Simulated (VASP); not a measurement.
# AlGaN2: single point with PBE

Crystal: AlGaN2.

```
Al Ga N
1.0
     1.56772    0.90513    5.12016
    -1.56772    0.90513    5.12016
     0.00000   -1.81025    5.12016
Al Ga N
1 1 2
Direct
  0.00026 0.00026 0.00026
  0.49980 0.49980 0.49980
  0.37234 0.37234 0.37234
  0.87760 0.87760 0.87760
```

```json
{"Program": "VASP 6.6.1", "Task": "single point", "Functional": "PBE", "Potentials or basis": "VASP PAW PBE potentials, release 64 (Al, Ga_d, N)", "Cutoff": "600 eV", "k mesh": "6 × 6 × 6", "Occupations": "gaussian, width 0.01 eV", "Spin": "no spin polarisation", "Dipole correction": "no", "Further INCAR settings": "ALGO = Normal; EDIFF = 1e-06; NBANDS = 21"}
```

```
Pressure               : 5.2 GPa
Largest force          : 0.094 eV/Å
Band gap on the k mesh : 2.72 eV
```

Forces in eV/Å, atoms in the order of the input:
```
Al   0.000  0.000  0.009
Ga   0.000  0.000 -0.007
N    0.000  0.000 -0.094
N    0.000  0.000  0.092
```

Levels at points of the mesh, in eV from the valence-band top:
```csv
k point,band 9,band 10,band 11,band 12,band 13,band 14,band 15,band 16,band 17,band 18
"(0.00, 0.00, 0.00)",-1.02,-1.02,-0.17,0.00,0.00,2.72,5.98,9.09,10.53,10.53
"(0.50, 0.00, 0.00)",-5.10,-3.11,-2.71,-1.82,-1.59,5.43,5.70,7.95,9.26,10.75
"(0.50, 0.50, 0.00)",-5.51,-2.41,-2.41,-0.90,-0.85,3.23,5.52,7.65,9.26,10.56
"(0.50, 0.50, 0.50)",-3.16,-0.91,-0.91,-0.17,-0.17,4.75,5.47,9.31,10.10,11.36
```

Wall time 3.1 min on 1 thread of Intel Xeon 8481C (shared host), peak memory 0.33 GiB.

Caveat: the cell stands under pressure.
